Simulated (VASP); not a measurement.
LaMnIn: single point with PBE

Crystal: LaMnIn.

```
CELL_PARAMETERS angstrom
4.59334 0.00000 0.00000
-2.29667 3.97795 0.00000
0.00000 0.00000 4.09656
ATOMIC_POSITIONS crystal
La 0.00000 0.00000 0.00000
In 0.33333 0.66667 0.50000
Mn 0.66667 0.33333 0.50000
```

```yaml
Program: VASP 6.6.1
Task: single point
Functional: PBE
Potentials_or_basis: VASP PAW PBE potentials, release 64 (La, In_d, Mn_sv)
Cutoff: 680 eV
k_mesh: 6 × 6 × 6
Occupations: fermi-dirac, width 0.05 eV
Spin: collinear spin, ferromagnetic start
Starting_moments: "[0.0, 0.0, 6.0] μB"
Fixed_moment: 6 μB
```

The pressure is 8.4 GPa. The net moment is 6.00 μB per cell, the site moments are La +0.41; In +0.14; Mn +3.84 μB and the valence electrons inside the program's atomic spheres are La 8.56; In 11.65; Mn 12.83.

Stress tensor (GPa, compression positive):
```
10.31  0.00  0.00
 0.00 10.31  0.00
 0.00  0.00  4.52
```

It took 2.7 min on 1 thread of Intel(R) Xeon(R) Platinum 8488C (Sapphire Rapids), on a shared host, peak memory 0.39 GiB.

Caveat: the stress differs along the axes, from 5 to 10 GPa; the total moment is fixed, so each spin has its own Fermi level and the state may be an excited one.
